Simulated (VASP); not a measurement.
Zr2BAs3, 6 atoms in the cell. It takes space group P3m1 (No. 156, trigonal). The conventional cell has a = 3.793 Å, b = 3.793 Å, c = 10.419 Å, α = 90.00°, β = 90.00°, γ = 120.00°. Within 3.0 Å of Zr (site symmetry 3m) lie 3 B at 2.24 Å and 4 As at 2.67 Å. Within 3.6 Å of Zr (site symmetry 3m) lie 6 As at 2.75 Å and 1 Zr at 3.19 Å. B (site symmetry 3m) has 1 As at 1.99 Å and 3 Zr at 2.24 Å within 2.6 Å. Within 2.8 Å of As (site symmetry 3m) lie 1 B at 1.99 Å and 6 Zr at 2.67 to 2.75 Å. As (site symmetry 3m) has 1 Zr at 2.67 Å and 3 B at 3.11 Å and 9 As at 3.63 to 3.79 Å within 3.8 Å. As (site symmetry 3m) has 3 Zr at 2.75 Å and 9 As at 3.63 to 3.79 Å within 3.8 Å. 

- Program: VASP 6.6.1
- Task: relaxation of cell and atoms
- Functional: PBE
- Dispersion: D3(BJ)
- Potentials or basis: VASP PAW PBE potentials, release 64 (Zr_sv, B, As)
- Cutoff: 600 eV
- k mesh: 6 × 6 × 2
- Occupations: gaussian, width 0.1 eV
- Spin: no spin polarisation
- Dipole correction: no
- Further INCAR settings: ALGO = Normal; EDIFF = 1e-06; IBRION = 2; EDIFFG = -0.04; NSW = 90; ISIF = 3

Potentials or basis: VASP PAW PBE potentials, release 64 (Zr_sv, B, As).

The run is started by

```console
$ cat potpaw_PBE.64/Zr_sv/POTCAR potpaw_PBE.64/B/POTCAR potpaw_PBE.64/As/POTCAR > POTCAR
$ mpirun -np 1 vasp_std > vasp.out
```

Hardware: 1 thread of Intel(R) Xeon(R) Platinum 8259CL CPU @ 2.50GHz (Skylake/Cascade Lake) (shared host).

Problem. Estimate the wall time of this run.

Solution. Wall time 24 min on 1 thread of Intel(R) Xeon(R) Platinum 8259CL CPU @ 2.50GHz (Skylake/Cascade Lake), on a shared host, peak memory 0.31 GiB. Counts: scf iterations 273, k points 14, ion steps 29.
